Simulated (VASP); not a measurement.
# B (Fddd) in VASP: relaxation of cell and atoms with PBE

Aim: the relaxation of cell and atoms of B with PBE.

Everything below comes from runs of VASP 6.6.1. Logs are shortened: lines on timing, memory, paths and dates and some standing lists are left out, and cuts for length are marked.

### 1 The cell of the first run

The structure is orthorhombic, space group Fddd (No. 70). The conventional cell has a = 3.160 Å, b = 3.207 Å, c = 5.340 Å, α = 90.00°, β = 90.00°, γ = 90.00°. B (site symmetry 222) has 8 B at 1.75 to 2.25 Å within 2.3 Å.

### 2 Relaxation of cell and atoms, PBE

INCAR

```
PREC = Accurate
ENCUT = 500
EDIFF = 1E-7
ISMEAR = 0
SIGMA = 0.1
LREAL = F
LASPH = T
NELM = 120
ALGO = Normal
ISIF = 3
LWAVE = F
LCHARG = F
GGA = PE
IBRION = 2
NSW = 100
EDIFFG = -0.01
GGA_COMPAT = F
NELMIN = 4
```

KPOINTS

```
Automatic mesh
0
Gamma
  26 26 26
```

POSCAR

```
B
1.0
    0.0000000000      1.6034938819      2.6697746115
    1.5801505302      0.0000000000      2.6697746115
    1.5801505302      1.6034938819      0.0000000000
B
2
Direct
    0.5000000000      0.5000000000      0.5000000000
    0.7500000000      0.7500000000      0.7500000000
```

Potentials or basis: VASP PAW PBE potentials, release 64 (B).

Launch:

```sh
> cat potpaw_PBE.64/B/POTCAR > POTCAR
> mpirun -np 1 vasp_std > vasp.out
```

OUTCAR:

```text
PREC = Accurate
   ENCUT = 500
   EDIFF = 1E-7
   ISMEAR = 0
   LREAL = F
   LASPH = T
   NELM = 120
   ISIF = 3
   GGA = PE
   IBRION = 2
   NSW = 100
   EDIFFG = -0.01
   NELMIN = 4

 ion  position               nearest neighbor table
   1  0.500  0.500  0.500-   2 1.75   2 1.75   2 1.75   2 1.75
   2  0.750  0.750  0.750-   1 1.75   1 1.75   1 1.75   1 1.75

  LATTYP: Found a face centered orthorhombic cell.
 ALAT       =     3.1603010604
 B/A-ratio  =     1.0147728658
 C/A-ratio  =     1.6895697976

  Lattice vectors:

 A1 = (   0.0000000000,   1.6034938819,   2.6697746115)
 A2 = (   1.5801505302,   0.0000000000,   2.6697746115)
 A3 = (   1.5801505302,   1.6034938819,   0.0000000000)

Analysis of symmetry for initial positions (statically):
=====================================================================
 Subroutine PRICEL returns:
 Original cell was already a primitive cell.

 Routine SETGRP: Setting up the symmetry group for a
 face centered orthorhombic supercell.

 Subroutine GETGRP returns: Found  8 space group operations
 (whereof  4 operations were pure point group operations)
 out of a pool of  8 trial point group operations.

The static configuration has the point symmetry D_2 .
 The point group associated with its full space group is D_2h.

Analysis of symmetry for dynamics (positions and initial velocities):
=====================================================================
 Subroutine PRICEL returns:
 Original cell was already a primitive cell.

 Routine SETGRP: Setting up the symmetry group for a
 face centered orthorhombic supercell.

 Subroutine GETGRP returns: Found  8 space group operations
 (whereof  4 operations were pure point group operations)
 out of a pool of  8 trial point group operations.

The dynamic configuration has the point symmetry D_2 .
 The point group associated with its full space group is D_2h.

 Subroutine INISYM returns: Found  8 space group operations
 (whereof  4 operations are pure point group operations),
 and found     1 'primitive' translations

----------------------------------------------------------------------------------------

                                     Primitive cell

  volume of cell :      13.5291

  direct lattice vectors                    reciprocal lattice vectors
     0.000000000  1.603493882  2.669774611    -0.316425550  0.311819088  0.187281727
     1.580150530  0.000000000  2.669774611     0.316425550 -0.311819088  0.187281727
     1.580150530  1.603493882  0.000000000     0.316425550  0.311819088 -0.187281727

  length of vectors
     3.114303952  3.102349460  2.251237066     0.482110690  0.482110690  0.482110690

  position of ions in fractional coordinates (direct lattice)
     0.500000000  0.500000000  0.500000000
     0.750000000  0.750000000  0.750000000

  ion indices of the primitive-cell ions
   primitive index   ion index
                 1           1
                 2           2

----------------------------------------------------------------------------------------

 KPOINTS: Automatic mesh

Automatic generation of k-mesh.
 Grid dimensions read from file:
 generate k-points for:   26   26   26

 Generating k-lattice:

  Cartesian coordinates                     Fractional coordinates (reciprocal lattice)
    -0.012170213  0.011993042  0.007203143     0.038461538  0.000000000  0.000000000
     0.012170213 -0.011993042  0.007203143     0.000000000  0.038461538  0.000000000
     0.012170213  0.011993042 -0.007203143    -0.000000000 -0.000000000  0.038461538

  Length of vectors
     0.018542719  0.018542719  0.018542719

  Shift w.r.t. Gamma in fractional coordinates (k-lattice)
     0.000000000  0.000000000  0.000000000

 Subroutine IBZKPT returns following result:
 ===========================================

 Found   2471 irreducible k-points:

 Following reciprocal coordinates:
            Coordinates               Weight
  0.000000  0.000000  0.000000      1.000000
  0.038462 -0.000000  0.000000      8.000000
  0.076923 -0.000000  0.000000      8.000000
  0.115385  0.000000  0.000000      8.000000
  0.153846  0.000000  0.000000      8.000000
  0.192308  0.000000  0.000000      8.000000
[... 16 lines left out ...]
  0.346154  0.038462  0.000000      8.000000
  0.384615  0.038462  0.000000      8.000000
 [... further k-points ...]
   k-points           NKPTS =   2471   k-points in BZ     NKDIM =   2471   number of bands    NBANDS=      7
   number of dos      NEDOS =    301   number of ions     NIONS =      2
   total plane-waves  NPLWV =   9216
   dimension x,y,z NGX =    24 NGY =   24 NGZ =   16
   dimension x,y,z NGXF=    48 NGYF=   48 NGZF=   32
   ions per type =               2
   NGX,Y,Z   is equivalent  to a cutoff of  12.81, 12.86, 11.82 a.u.
   NGXF,Y,Z  is equivalent  to a cutoff of  25.62, 25.72, 23.63 a.u.
 SYSTEM =  unknown system
   PREC   = accura    normal or accurate (medium, high low for compatibility)
   ISTART =      0    job   : 0-new  1-cont  2-samecut
   ICHARG =      2    charge: 1-file 2-atom 10-const
   ISPIN  =      1    spin polarized calculation?
   LNONCOLLINEAR =      F non collinear calculations
   LSORBIT =      F    spin-orbit coupling
   LASPH  =      T    aspherical Exc in radial PAW
   ENCUT  =  500.0 eV  36.75 Ry    6.06 a.u.   5.68  5.66  4.10*2*pi/ulx,y,z
   NELM   =    120;   NELMIN=  4; NELMDL= -5     # of ELM steps
   EDIFF  = 0.1E-06   stopping-criterion for ELM
   LREAL  =      F    real-space projection
   EDIFFG = -.1E-01   stopping-criterion for IOM
   NSW    =    100    number of steps for IOM
   IBRION =      2    ionic relax: 0-MD 1-quasi-New 2-CG
   NFREE  =      1    steps in history (QN), initial steepest desc. (CG)
   ISIF   =      3    stress and relaxation
   ISYM   =      2    0-nonsym 1-usesym 2-fastsym
   POTIM  = 0.5000    time-step for ionic-motion
   TEBEG  =    0.0;   TEEND  =   0.0 temperature during run
   PSTRESS=    0.0 pullay stress
   NELECT =       6.0000    total number of electrons
   NUPDOWN=      -1.0000    fix difference up-down
   EMIN   =  10.00;   EMAX   =-10.00  energy-range for DOS
   EFERMI =   0.00;   METHOD = LEGACY
   ISMEAR =     0;   SIGMA  =   0.10  broadening in eV -4-tet -1-fermi 0-gaus
   EFERMI_NEDOS =   21; number of points for ismear=-14 and -15
   IALGO  =     38    algorithm
   IMIX   =      4    mixing-type and parameters
     AMIX     =   0.40;   BMIX     =  1.00
     AMIX_MAG =   1.60;   BMIX_MAG =  1.00
  volume/ion in A,a.u.               =       6.76        45.65
  Fermi-wavevector in a.u.,A,eV,Ry     =   1.248442  2.359214 21.206150  1.558608
  Thomas-Fermi vector in A             =   2.382529
   LORBIT       =      0    0 simple, 1 ext, 2 COOP (PROOUT), +10 PAW based schemes
   GGA     = PE    functional components
   LHFCALC =     F    Hartree Fock is set to
   AEXX    =    0.0000 exact exchange contribution
   IVDW    =     0    specifies the selected vdW correction
   LEPSILON=     F    determine dielectric tensor
   LRPA    =     F    only Hartree local field effects (RPA)
 conjugate gradient relaxation of ions
 non-spin polarized calculation
 Gauss-broadening in eV      SIGMA  =   0.10
  energy-cutoff  :      500.00
  volume of cell :       13.53
 maximum number of plane-waves:       356
   NGX = 11   NGY = 11   NGZ =  9

--------------------------------------- Ionic step        1  -------------------------------------------

 number of electron       6.0000000 magnetization

 Free energy of the ion-electron system (eV)
  ---------------------------------------------------
  ext. energy  EPLUGINS =         0.00000000
  ---------------------------------------------------
  free energy    TOTEN  =       -12.69013669 eV

  energy without entropy =      -12.68864489  energy(sigma->0) =      -12.68939079

------------------------ aborting loop because EDIFF is reached ----------------------------------------

  FORCE on cell =-STRESS in cart. coord.  units (eV):
  Direction    XX          YY          ZZ          XY          YZ          ZX
  --------------------------------------------------------------------------------------
  -------------------------------------------------------------------------------------
  Total        0.1891116     -0.2651673      0.0717137      0.0000000      0.0000000      0.0000000
  in kB       22.3953823    -31.4022115      8.4926302      0.0000000      0.0000000      0.0000000
  external PRESSURE =      -0.1713997 kB  Pullay stress =       0.0000000 kB
[... 129 lines left out ...]
  energy  without entropy=      -12.6903514409  energy(sigma->0) =      -12.69110387

--------------------------------------- Ionic step        5  -------------------------------------------

 number of electron       6.0000000 magnetization

 Free energy of the ion-electron system (eV)
  ---------------------------------------------------
  ext. energy  EPLUGINS =         0.00000000
  ---------------------------------------------------
  free energy    TOTEN  =       -12.69189979 eV

  energy without entropy =      -12.69039617  energy(sigma->0) =      -12.69114798

 E-fermi :   7.2845     XC(G=0): -12.2033

 val. band max:        7.2799347941   @ k =  -0.0769   0.1923   0.2308
 cond. band min:       7.2882888335   @ k =  -0.1538   0.1154   0.0000
 fundamental gap:      0.0083540394
 Fermi energy:         7.2845129332

 k-point     1 :       0.0000    0.0000    0.0000
  band No.  band energies     occupation
      1      -8.8092      2.00000
      2       3.6045      2.00000
      3      13.1536      0.00000
      4      14.8843      0.00000
      5      14.8843      0.00000
      6      16.2774      0.00000
      7      16.2776      0.00000
[... 221 lines left out ...]
 k-point    24 :       0.3846    0.0385    0.0000
  band No.  band energies     occupation
      1      -5.2311      2.00000
      2       2.0004      2.00000
      3       3.5534      2.00000
      4      11.1574      0.00000
      5      14.3349      0.00000
      6      19.4283      0.00000
      7      20.6196      0.00000

 [... further k-points ...]

------------------------ aborting loop because EDIFF is reached ----------------------------------------

  FORCE on cell =-STRESS in cart. coord.  units (eV):
  Direction    XX          YY          ZZ          XY          YZ          ZX
  --------------------------------------------------------------------------------------
  -------------------------------------------------------------------------------------
  Total        0.0004219      0.0008836      0.0015248      0.0000000      0.0000000      0.0000000
  in kB        0.0500405      0.1048146      0.1808645      0.0000000      0.0000000      0.0000000
  external PRESSURE =       0.1119066 kB  Pullay stress =       0.0000000 kB
[... 17 lines left out ...]
  FREE ENERGIE OF THE ION-ELECTRON SYSTEM (eV)
  ---------------------------------------------------
  free  energy   TOTEN  =       -12.6918997863 eV

  energy  without entropy=      -12.6903961740  energy(sigma->0) =      -12.69114798

 reached required accuracy - stopping structural energy minimisation
```

It took 4.9 min on 1 thread of Oxide Virtual Turin-like, shared host; peak memory 0.26 GiB.

What came out:

| Quantity | Value |
| --- | --- |
| Free energy | -12.6919 eV |
| Relaxed volume | 6.75 Å³/atom |
| Relaxed cell | a = 3.110 Å, b = 3.110 Å, c = 2.248 Å, α = 68.81°, β = 68.81°, γ = 42.37° |
| Space group after relaxing (to 0.1 Å) | I4_1/amd (No. 141) |
| Energy gained by relaxing | 0.9 meV/atom |
| Ionic steps | 5 |
| Pressure after relaxing | 0.0 GPa |
| Band gap on the k mesh | zero (bands 3 and 4 overlap by 10.48 eV) |

The path:
```csv
step,energy change (eV),largest force (eV/Å),pressure (GPa),volume (Å³)
1,0.0000,0.0000,-0.02,13.53
2,-0.0016,0.0000,-0.35,13.53
3,-0.0017,0.0000,-0.44,13.53
4,-0.0017,0.0000,0.45,13.49
5,-0.0018,0.0000,0.01,13.51
```

Final structure:
```
CELL_PARAMETERS angstrom
0.00000 1.58948 2.67312
1.58951 0.00000 2.67312
1.58951 1.58948 0.00000
ATOMIC_POSITIONS crystal
B 0.50000 0.50000 0.50000
B 0.75000 0.75000 0.75000
```

Levels at points of the mesh, in eV from the Fermi level:
```tsv
k point	band 1	band 2	band 3	band 4	band 5	band 6	band 7
(0.00, 0.00, 0.00)	-16.09	-3.68	5.87	7.60	7.60	8.99	8.99
(0.50, 0.00, 0.00)	-9.25	-9.11	-3.74	2.46	7.55	13.57	13.66
(0.50, 0.50, 0.00)	-12.07	-12.07	3.75	3.75	14.54	14.54	16.96
(0.50, 0.00, 0.50)	-4.65	-4.65	-3.44	-3.44	5.27	5.27	12.07
(0.00, 0.50, 0.50)	-4.65	-4.65	-3.44	-3.44	5.27	5.27	12.07
```
